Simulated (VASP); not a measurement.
# CoO (R-3m) in VASP: notebook

The runs below take CoO through single point, with PBEsol.

Everything below comes from runs of VASP 6.6.1. Logs are shortened: lines on timing, memory, paths and dates and some standing lists are left out, and cuts for length are marked.

## (1) The cell of the first run

The structure is trigonal, space group R-3m (No. 166). Conventional cell: a = 3.011 Å, b = 3.011 Å, c = 7.320 Å, α = 90.00°, β = 90.00°, γ = 120.00°. Within 2.8 Å of Co (site symmetry -3m) lie 6 O at 2.12 Å. O (site symmetry -3m) has 6 Co at 2.12 Å within 2.8 Å.

## (2) Single point, PBEsol, collinear spin, ferromagnetic start

Input file INCAR:

```
PREC     = Accurate       # precision mode
ENCUT    = 520            # plane-wave cutoff, eV
EDIFF    = 1E-7           # SCF threshold, eV
ISMEAR   = 0              # smearing method
SIGMA    = 0.1            # smearing width, eV
LREAL    = False          # projectors in reciprocal space
LASPH    = True           # aspherical terms in the spheres
NELM     = 150            # most SCF steps
ALGO     = Normal         # electronic algorithm
ISIF     = 2              # what is computed and relaxed
LWAVE    = False          # write WAVECAR
LCHARG   = True           # write CHGCAR
ISPIN    = 2              # spin polarisation
MAGMOM   = 2.75 0.38      # initial moments
LORBIT   = 11             # projections on sites
LMAXMIX  = 4              # l up to which the mixer works
GGA      = PS             # functional
LVHAR    = True         
NBANDS   = 18             # bands
KPAR     = 2
```

Input file KPOINTS:

```
regular mesh
0
Gamma
  24 24 24
```

Input file POSCAR:

```
CoO
1.0
    1.5054695445      0.8691832468      2.4399269062
   -1.5054695445      0.8691832468      2.4399269062
    0.0000000000     -1.7383664936      2.4399269062
Co O
1 1
Direct
    0.0000000000      0.0000000000      0.0000000000
    0.5000000000      0.5000000000      0.5000000000
```

Potentials or basis: VASP PAW PBE potentials, release 64 (Co, O).

Started as:

```sh
$ cat potpaw_PBE.64/Co/POTCAR potpaw_PBE.64/O/POTCAR > POTCAR
$ mpirun -np 2 vasp_std > vasp.out
```

OUTCAR:

```text
PREC = Accurate
   ENCUT = 520
   EDIFF = 1E-7
   ISMEAR = 0
   LREAL = False
   LASPH = True
   NELM = 150
   ISIF = 2
   ISPIN = 2
   LORBIT = 11
   GGA = PS

 ion  position               nearest neighbor table
   1  0.000  0.000  0.000-   2 2.12   2 2.12   2 2.12   2 2.12   2 2.12   2 2.12
   2  0.500  0.500  0.500-   1 2.12   1 2.12   1 2.12   1 2.12   1 2.12   1 2.12

  LATTYP: Found a trigonal (rhomboedric) cell.
 ALAT       =     2.9958573687
 COS(alpha) =     0.4949531368

  Lattice vectors:

 A1 = (   1.5054695445,   0.8691832468,   2.4399269062)
 A2 = (  -1.5054695445,   0.8691832468,   2.4399269062)
 A3 = (   0.0000000000,  -1.7383664936,   2.4399269062)

Analysis of symmetry for initial positions (statically):
=====================================================================
 Subroutine PRICEL returns:
 Original cell was already a primitive cell.

 Routine SETGRP: Setting up the symmetry group for a
 trigonal (rhombohedral) supercell.

 Subroutine GETGRP returns: Found 12 space group operations
 (whereof 12 operations were pure point group operations)
 out of a pool of 12 trial point group operations.

The static configuration has the point symmetry D_3d.

Analysis of symmetry for dynamics (positions and initial velocities):
=====================================================================
 Subroutine PRICEL returns:
 Original cell was already a primitive cell.

 Routine SETGRP: Setting up the symmetry group for a
 trigonal (rhombohedral) supercell.

 Subroutine GETGRP returns: Found 12 space group operations
 (whereof 12 operations were pure point group operations)
 out of a pool of 12 trial point group operations.

The dynamic configuration has the point symmetry D_3d.

Analysis of structural, dynamic, and magnetic symmetry:
=====================================================================
 Subroutine PRICEL returns:
 Original cell was already a primitive cell.

 Routine SETGRP: Setting up the symmetry group for a
 trigonal (rhombohedral) supercell.

 Subroutine GETGRP returns: Found 12 space group operations
 (whereof 12 operations were pure point group operations)
 out of a pool of 12 trial point group operations.

The overall configuration has the point symmetry D_3d.

 Subroutine INISYM returns: Found 12 space group operations
 (whereof 12 operations are pure point group operations),
 and found     1 'primitive' translations

----------------------------------------------------------------------------------------

                                     Primitive cell

  volume of cell :      19.1563

  direct lattice vectors                    reciprocal lattice vectors
     1.505469544  0.869183247  2.439926906     0.332122295  0.191750896  0.136616114
    -1.505469544  0.869183247  2.439926906    -0.332122295  0.191750896  0.136616114
     0.000000000 -1.738366494  2.439926906     0.000000000 -0.383501793  0.136616114

  length of vectors
     2.995857369  2.995857369  2.995857369     0.407108816  0.407108816  0.407108816

  position of ions in fractional coordinates (direct lattice)
     0.000000000  0.000000000  0.000000000
     0.500000000  0.500000000  0.500000000

  ion indices of the primitive-cell ions
   primitive index   ion index
                 1           1
                 2           2

----------------------------------------------------------------------------------------

 KPOINTS: regular mesh

Automatic generation of k-mesh.
 Grid dimensions read from file:
 generate k-points for:   24   24   24

 Generating k-lattice:

  Cartesian coordinates                     Fractional coordinates (reciprocal lattice)
     0.013838429  0.007989621  0.005692338     0.041666667  0.000000000  0.000000000
    -0.013838429  0.007989621  0.005692338     0.000000000  0.041666667  0.000000000
     0.000000000 -0.015979241  0.005692338     0.000000000  0.000000000  0.041666667

  Length of vectors
     0.016962867  0.016962867  0.016962867

  Shift w.r.t. Gamma in fractional coordinates (k-lattice)
     0.000000000  0.000000000  0.000000000

[... 44 lines left out ...]
   NGX = 11   NGY = 11   NGZ = 11

 number of electron      15.0000005 magnetization       2.9322384

 Free energy of the ion-electron system (eV)
  ---------------------------------------------------
  ext. energy  EPLUGINS =         0.00000000
  ---------------------------------------------------
  free energy    TOTEN  =       -13.96493423 eV

  energy without entropy =      -13.94500013  energy(sigma->0) =      -13.95496718

 E-fermi :   7.9447     XC(G=0): -12.7111

 val. band max:        7.9441776893   @ k =  -0.2500  -0.2500   0.0833
 cond. band min:       7.9456757080   @ k =   0.4167   0.1667   0.1250
 fundamental gap:      0.0014980188
 Fermi energy:         7.9447145790

 spin component 1

 k-point     1 :       0.0000    0.0000    0.0000
  band No.  band energies     occupation
      1     -12.3599      1.00000
      2       4.6462      1.00000
      3       4.6462      1.00000
      4       4.6712      1.00000
      5       4.6712      1.00000
      6       4.7199      1.00000
[... 10 lines left out ...]
     17      29.4614      0.00000
     18      32.7694      0.00000
[... 463 lines left out ...]
 k-point    24 :       0.4583    0.0417    0.0000
  band No.  band energies     occupation
      1     -11.1198      1.00000
      2      -0.2778      1.00000
      3       1.8232      1.00000
      4       1.9065      1.00000
      5       5.4655      1.00000
      6       5.5285      1.00000
[... 10 lines left out ...]
     17      33.5711      0.00000
     18      35.6317      0.00000

 [... further k-points ...]

 spin component 2

 k-point     1 :       0.0000    0.0000    0.0000
  band No.  band energies     occupation
      1     -11.8178      1.00000
      2       5.2851      1.00000
      3       5.2851      1.00000
      4       5.3392      1.00000
      5       6.8105      1.00000
      6       6.8105      1.00000
[... 10 lines left out ...]
     17      30.4104      0.00000
     18      33.5907      0.00000
[... 463 lines left out ...]
 k-point    24 :       0.4583    0.0417    0.0000
  band No.  band energies     occupation
      1     -10.5360      1.00000
      2       0.3158      1.00000
      3       3.1696      1.00000
      4       3.2558      1.00000
      5       7.7320      0.99869
      6       7.8167      0.96487
[... 10 lines left out ...]
     17      33.9442      0.00000
     18      36.0981      0.00000

 [... further k-points ...]

------------------------ aborting loop because EDIFF is reached ----------------------------------------

  FORCE on cell =-STRESS in cart. coord.  units (eV):
  Direction    XX          YY          ZZ          XY          YZ          ZX
  --------------------------------------------------------------------------------------
  -------------------------------------------------------------------------------------
  Total       -1.1303942     -1.1303942     -1.1757458      0.0000000      0.0000000      0.0000000
  in kB      -94.5429387    -94.5429387    -98.3360187      0.0000000      0.0000000      0.0000000
  external PRESSURE =     -95.8072987 kB  Pullay stress =       0.0000000 kB

 VOLUME and BASIS-vectors are now :
 -----------------------------------------------------------------------------
  energy-cutoff  :      520.00
  volume of cell :       19.16
      direct lattice vectors                 reciprocal lattice vectors
     1.505469544  0.869183247  2.439926906     0.332122295  0.191750896  0.136616114
    -1.505469544  0.869183247  2.439926906    -0.332122295  0.191750896  0.136616114
     0.000000000 -1.738366494  2.439926906     0.000000000 -0.383501793  0.136616114

 POSITION                                       TOTAL-FORCE (eV/Angst)
 -----------------------------------------------------------------------------------
      0.00000      0.00000      0.00000        -0.000000      0.000000      0.000000
      0.00000      0.00000      3.65989         0.000000     -0.000000     -0.000000
 -----------------------------------------------------------------------------------
    total drift:                               -0.000000      0.000000     -0.000000

  FREE ENERGIE OF THE ION-ELECTRON SYSTEM (eV)
  ---------------------------------------------------
  free  energy   TOTEN  =       -13.9649342345 eV

  energy  without entropy=      -13.9450001271  energy(sigma->0) =      -13.95496718

 total charge

# of ion       s       p       d       tot
------------------------------------------
    1        0.300   0.367   7.149   7.816
    2        1.551   3.404   0.000   4.954
--------------------------------------------------
tot          1.850   3.771   7.149  12.770

 magnetization (x)

# of ion       s       p       d       tot
------------------------------------------
    1        0.020   0.018   2.524   2.562
    2        0.030   0.288   0.000   0.317
--------------------------------------------------
tot          0.049   0.305   2.524   2.879
```

It took 3.1 min on 2 MPI ranks of Intel Xeon 6975P-C (Granite Rapids), shared host; peak memory 0.71 GiB.

Results:

```
Free energy                                           : -13.9649 eV
Pressure                                              : -9.6 GPa
Net moment                                            : 2.93 μB per cell
Site moments                                          : Co +2.56; O +0.32 μB
Valence electrons inside the program's atomic spheres : Co 7.82; O 4.95
```

Stress tensor (GPa, compression positive):
```
-9.45  0.00  0.00
 0.00 -9.45  0.00
 0.00  0.00 -9.83
```

Levels at points of the mesh, in eV from the Fermi level:
Spin up:
| k point | band 5 | band 6 | band 7 | band 8 | band 9 | band 10 | band 11 | band 12 | band 13 | band 14 |
| --- | --- | --- | --- | --- | --- | --- | --- | --- | --- | --- |
| (0.00, 0.00, 0.00) | -3.27 | -3.22 | -3.18 | -3.18 | -3.14 | 0.89 | 16.60 | 17.91 | 17.91 | 18.12 |
| (0.50, 0.00, 0.00) | -2.43 | -2.40 | -1.87 | 0.08 | 0.09 | 4.88 | 9.24 | 13.26 | 13.37 | 20.38 |
| (0.50, 0.50, 0.00) | -4.05 | -2.94 | -2.41 | -2.13 | -2.12 | 5.74 | 9.68 | 11.49 | 15.59 | 15.70 |
| (0.50, 0.50, 0.50) | -2.41 | -2.41 | -1.84 | 0.10 | 0.10 | 4.82 | 9.35 | 13.17 | 13.17 | 20.26 |
Spin down:
```csv
k point,band 3,band 4,band 5,band 6,band 7,band 8,band 9,band 10
"(0.00, 0.00, 0.00)",-2.66,-2.61,-1.13,-1.13,-1.11,-0.15,-0.15,1.45
"(0.50, 0.00, 0.00)",-4.79,-4.74,-0.14,-0.12,0.19,2.57,2.59,5.19
"(0.50, 0.50, 0.00)",-3.95,-3.90,-2.30,0.15,0.15,0.33,0.82,6.58
"(0.50, 0.50, 0.50)",-4.81,-4.81,-0.11,-0.11,0.20,2.60,2.60,5.13
```

Caveat: the cell stands under tension; the PAW data sets were made with another functional, which shifts forces and pressure a little; a cell with one magnetic atom can't hold antiferromagnetic order, which such compounds often take; semilocal functionals often make such compounds metallic where correlation or magnetic order opens a gap, which also shifts bond lengths. With open d or f shells a metallic result of PBEsol can be an artefact of self-interaction; +U or a hybrid may open a gap.

## (3) Single point, PBEsol, collinear spin, ferromagnetic start

Input file INCAR:

```
SYSTEM = CoO
PREC     = Accurate       ! precision mode
ENCUT    = 520            ! plane-wave cutoff, eV
EDIFF    = 1E-7           ! SCF threshold, eV
ISMEAR   = 0              ! smearing method
SIGMA    = 0.1            ! smearing width, eV
LREAL    = .False.        ! projectors in reciprocal space
LASPH    = .True.         ! aspherical terms in the spheres
NELM     = 150            ! most SCF steps
ALGO     = Normal         ! electronic algorithm
ISIF     = 2              ! what is computed and relaxed
LWAVE    = .False.        ! write WAVECAR
LCHARG   = .True.         ! write CHGCAR
ISPIN    = 2              ! spin polarisation
MAGMOM   = 4.62 2.21      ! initial moments
LORBIT   = 11             ! projections on sites
NUPDOWN  = 8.0            ! fixed moment
LMAXMIX  = 4              ! l up to which the mixer works
GGA      = PS             ! functional
LELF     = .True.         ! ELF
LVHAR    = .True.       
NBANDS   = 18             ! bands
```

Input file KPOINTS:

```
Automatic mesh
0
Gamma
  18 18 18
  0 0 0
```

POSCAR is that of step 2.

Potentials or basis: VASP PAW PBE potentials, release 64 (Co, O).

Started as:

```sh
$ cat potpaw_PBE.64/Co/POTCAR potpaw_PBE.64/O/POTCAR > POTCAR
$ mpirun -np 1 vasp_std > vasp.out
```

Wall time 6.1 min (1 thread of Intel Xeon (Emerald Rapids), shared host); peak memory 0.4 GiB.

The run converged. Its results:

- Free energy: 9.9383 eV
- Pressure: 156.7 GPa
- Net moment: 8.00 μB per cell
- Site moments: Co +4.84; O +1.81 μB
- Valence electrons inside the program's atomic spheres: Co 7.57; O 4.73

Stress tensor (GPa, compression positive):
```
156.79   0.00   0.00
  0.00 156.79   0.00
  0.00   0.00 156.44
```

Caveat: the moment is held away from its start; the cell stands under pressure; the PAW data sets were made with another functional, which shifts forces and pressure a little; the total moment is fixed, so each spin has its own Fermi level and the state may be an excited one; a cell with one magnetic atom can't hold antiferromagnetic order, which such compounds often take.

## (4) Single point, PBEsol, collinear spin, ferromagnetic start

Input file INCAR:

```
SYSTEM = CoO
ALGO = Normal
EDIFF = 1E-6
ENCUT = 600
GGA = PS
GGA_COMPAT = .False.
ISIF = 2
ISMEAR = 0
ISPIN = 2
LASPH = .True.
LCHARG = .False.
LMAXMIX = 4
LORBIT = 11
LREAL = .False.
LWAVE = .False.
MAGMOM = 2.75 0.38
NBANDS = 18
NELM = 200
PREC = Accurate
SIGMA = 0.1
```

Input file KPOINTS:

```
Automatic mesh
0
Gamma
  6 6 6
  0.5 0.5 0.5
```

POSCAR is that of step 3.

Started as:

```sh
$ cat potpaw_PBE.64/Co/POTCAR potpaw_PBE.64/O/POTCAR > POTCAR
$ mpirun -np 1 vasp_std > vasp.out
```

It took 39 s on 1 thread of Oxide Virtual Turin-like, shared host; peak memory 0.12 GiB.

Results (log left out):

- Free energy: -13.9662 eV
- Pressure: -9.6 GPa
- Band gap on the k mesh: zero (filled and empty bands overlap)
- Net moment: 2.97 μB per cell
- Site moments: Co +2.59; O +0.33 μB
- Valence electrons inside the program's atomic spheres: Co 7.81; O 4.95

Stress tensor (GPa, compression positive):
```
-9.62  0.00  0.00
 0.00 -9.62  0.00
 0.00  0.00 -9.48
```

Levels at points of the mesh, in eV from the Fermi level:
Spin up:
```
           k point  band 7  band 8  band 9  band 10  band 11  band 12
(0.08, 0.08, 0.08)   -2.85   -2.48   -2.48     1.39    15.25    17.67
```
Spin down:
```csv
k point,band 2,band 3,band 4,band 5,band 6,band 7,band 8,band 9,band 10,band 11
"(0.08, 0.08, 0.08)",-3.21,-2.91,-2.91,-1.04,-1.04,-0.96,0.14,0.14,1.98,15.50
```

Caveat: the k points lie up to 0.43 Å⁻¹ apart, too coarse for converged energies and pressures of a metal; the PAW data sets were made with another functional, which shifts forces and pressure a little; a cell with one magnetic atom can't hold antiferromagnetic order, which such compounds often take; semilocal functionals often make such compounds metallic where correlation or magnetic order opens a gap, which also shifts bond lengths.

## (5) Single point, PBEsol, collinear spin, ferromagnetic start

Input file INCAR:

```
  PREC = Accurate
  ENCUT = 600
  EDIFF = 1E-6
  ISMEAR = 0
  SIGMA = 0.1
  LREAL = False
  LASPH = True
  NELM = 200
  ALGO = Normal
  ISIF = 2
  LWAVE = False
  LCHARG = False
  ISPIN = 2
  MAGMOM = 2.75 0.38
  LORBIT = 11
  LMAXMIX = 4
  GGA = PS
  NBANDS = 18
  GGA_COMPAT = False
```

Input file KPOINTS:

```
Automatic mesh
0
Gamma
  12 12 12
  0.5 0.5 0.5
```

POSCAR is that of step 4.

Started as:

```sh
$ cat potpaw_PBE.64/Co/POTCAR potpaw_PBE.64/O/POTCAR > POTCAR
$ mpirun -np 1 vasp_std > vasp.out
```

It took 4.5 min on 1 thread of Oxide Virtual Turin-like, shared host; peak memory 0.21 GiB.

Results (log left out):

| Property | Result |
| --- | --- |
| Free energy | -13.9666 eV |
| Pressure | -9.8 GPa |
| Net moment | 2.93 μB per cell |
| Site moments | Co +2.56; O +0.32 μB |
| Valence electrons inside the program's atomic spheres | Co 7.82; O 4.95 |

Stress tensor (GPa, compression positive):
```
 -9.68   0.00   0.00
  0.00  -9.68   0.00
  0.00   0.00 -10.06
```

Levels at points of the mesh, in eV from the Fermi level:
Spin up:
| k point | band 5 | band 6 | band 7 | band 8 | band 9 | band 10 | band 11 | band 12 | band 13 | band 14 |
| --- | --- | --- | --- | --- | --- | --- | --- | --- | --- | --- |
| (0.04, 0.04, 0.04) | -3.19 | -3.19 | -2.96 | -2.87 | -2.87 | 1.02 | 16.14 | 17.86 | 17.86 | 18.36 |
Spin down:
| k point | band 2 | band 3 | band 4 | band 5 | band 6 | band 7 | band 8 | band 9 | band 10 | band 11 |
| --- | --- | --- | --- | --- | --- | --- | --- | --- | --- | --- |
| (0.04, 0.04, 0.04) | -2.79 | -2.74 | -2.74 | -1.11 | -1.11 | -1.06 | -0.08 | -0.08 | 1.59 | 16.23 |

Caveat: the cell stands under tension; the PAW data sets were made with another functional, which shifts forces and pressure a little; a cell with one magnetic atom can't hold antiferromagnetic order, which such compounds often take; semilocal functionals often make such compounds metallic where correlation or magnetic order opens a gap, which also shifts bond lengths.

## (6) Summary

```csv
fixed moment (μB),k mesh,cutoff (eV),gap on the mesh (eV),pressure (GPa),moment (μB)
-,24 × 24 × 24,520,none,-9.6,2.93
8.0,18 × 18 × 18,520,-,156.7,8.00
-,"6 × 6 × 6, shifted",600,none,-9.6,2.97
-,"12 × 12 × 12, shifted",600,none,-9.8,2.93
```

Alike in all rows: task single point; level PBEsol; potentials or basis VASP PAW PBE potentials, release 64 (Co, O); spin collinear, ferromagnetic start; cell as given; smearing gaussian 0.1 eV.

Caveats: some runs use coarse meshes; the PAW data sets were made with another functional, which shifts forces and pressure a little; a cell with one magnetic atom can't hold antiferromagnetic order, which such compounds often take; semilocal functionals often make such compounds metallic where correlation or magnetic order opens a gap, which also shifts bond lengths (at least some runs); the cell stands under tension (at least some runs); the moment is held away from its start (at least some runs); the cell stands under pressure (at least some runs); the total moment is fixed, so each spin has its own Fermi level and the state may be an excited one (at least some runs).

Total energies depend on the potentials used, so only differences within one code and one set of settings carry meaning.
